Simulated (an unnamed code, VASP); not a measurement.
# Two plane-wave programs on MgO

Contents of INCAR:

```
ALGO = Normal ; EDIFF = 1E-7
ENCUT = 520 ; ISIF = 2
ISMEAR = 0 ; LASPH = True
LCHARG = False ; LREAL = False
LWAVE = False ; NBANDS = 36
NELM = 80 ; PREC = Accurate
SIGMA = 0.05
```

The input KPOINTS:

```
k-points
0
Gamma
  8 8 2
```

Contents of POSCAR:

```
MgO
1.0
   -3.4517839558      0.0000000000      0.0000000000
   -1.7258919779     -2.9893325941      0.0000000000
   -0.9588288766     -0.9964441980     12.4189476803
Mg O
6 6
Direct
    0.6574055556      0.6388833333      0.0833500000
    0.6203685185      0.5277722222      0.4166833333
    0.5833314815      0.4166611111      0.7500166667
    0.2314796296      0.0277722222      0.9166833333
    0.3055537037      0.2499944444      0.2500166667
    0.2685166667      0.1388833333      0.5833500000
    0.5648129630      0.3611055556      0.9166833333
    0.6388870370      0.5833277778      0.2500166667
    0.6018500000      0.4722166667      0.5833500000
    0.3240722222      0.3055500000      0.0833500000
    0.2870351852      0.1944388889      0.4166833333
    0.2499981481      0.0833277778      0.7500166667
```

Input for the unnamed code:

```yaml
crystal:
  lattice:
    - [-3.4517839558, 0.0, 0.0]
    - [-1.7258919779, -2.9893325941, 0.0]
    - [-0.9588288766, -0.996444198, 12.4189476803]
  atoms:
    - { symbol: Mg, position: [0.6574055556, 0.6388833333, 0.08335] }
    - { symbol: Mg, position: [0.6203685185, 0.5277722222, 0.4166833333] }
    - { symbol: Mg, position: [0.5833314815, 0.4166611111, 0.7500166667] }
    - { symbol: Mg, position: [0.2314796296, 0.0277722222, 0.9166833333] }
    - { symbol: Mg, position: [0.3055537037, 0.2499944444, 0.2500166667] }
    - { symbol: Mg, position: [0.2685166667, 0.1388833333, 0.58335] }
    - { symbol: O, position: [0.564812963, 0.3611055556, 0.9166833333] }
    - { symbol: O, position: [0.638887037, 0.5833277778, 0.2500166667] }
    - { symbol: O, position: [0.60185, 0.4722166667, 0.58335] }
    - { symbol: O, position: [0.3240722222, 0.30555, 0.08335] }
    - { symbol: O, position: [0.2870351852, 0.1944388889, 0.4166833333] }
    - { symbol: O, position: [0.2499981481, 0.0833277778, 0.7500166667] }
basis:
  ecutwfc: 520.0
kpoints:
  mp_grid: { grid: [8, 8, 2] }
hamiltonian:
  xc: lda
  pseudopotentials: { kind: paw, paw: { folder: soft_1 } }
scf:
  occupations: { method: gaussian, width: 0.05 }
output:
  forces: true
  stress: true
  eigenvalues: true
```

Alike in both runs: task single point; functional LDA; k mesh 8 × 8 × 2; occupations gaussian, width 0.05 eV; no spin polarisation.

|  | VASP | unnamed code |
| --- | --- | --- |
| version | VASP 6.6.1 | unnamed code |
| potentials or method | VASP PAW LDA potentials, release 64 (Mg, O), cutoff 520 eV | scalar-relativistic, plane waves, PAW |
| valence electrons in the cell | 48 | 96 |

The unnamed code gave:

* gap on the k mesh at the Fermi level (eV): 2.03
* least direct gap on the mesh (eV): 2.03
* pressure (GPa): 1.2
* traceless stress, the component that is largest in VASP (GPa): 8.69
* rms of the force components (eV/Å): 0.772

**Question.** What did VASP give for the same quantities?

**Answer.** gap on the k mesh at the Fermi level (eV): 2.01; least direct gap on the mesh (eV): 2.01; pressure (GPa): -0.5; traceless stress, the component that is largest in VASP (GPa): 8.79; rms of the force components (eV/Å): 0.782.

LDA's correlation is that of Perdew and Zunger in VASP and of Perdew and Wang (1992) in the unnamed code. Atom by atom the forces differ by 0.013 eV/Å (rms over components). VASP's potentials hold 48 valence electrons a cell and the unnamed code's 96, so a difference there can come from the potentials and not from the codes.

Cost of the runs:

|  | unnamed code | VASP |
| --- | --- | --- |
| wall time | 35 s | not given |
| run on | 2 threads | 1 core |
| processor | Intel Xeon at 2.5 GHz (Skylake/Cascade Lake) | Intel Xeon 6975P-C (Granite Rapids) |
| launch command | `dft run input.yaml --threads 2 --pin off --max-ram 4096MiB --backend cpu --events-out ev --progress --plain --runs-dir out` | `mpirun -np 1 vasp_std > vasp.out` |

Each time is that of a single run on a shared host, so it is rough. A time includes anything else that the run computed. The unnamed code was a development build. These times show the scale of the cost.
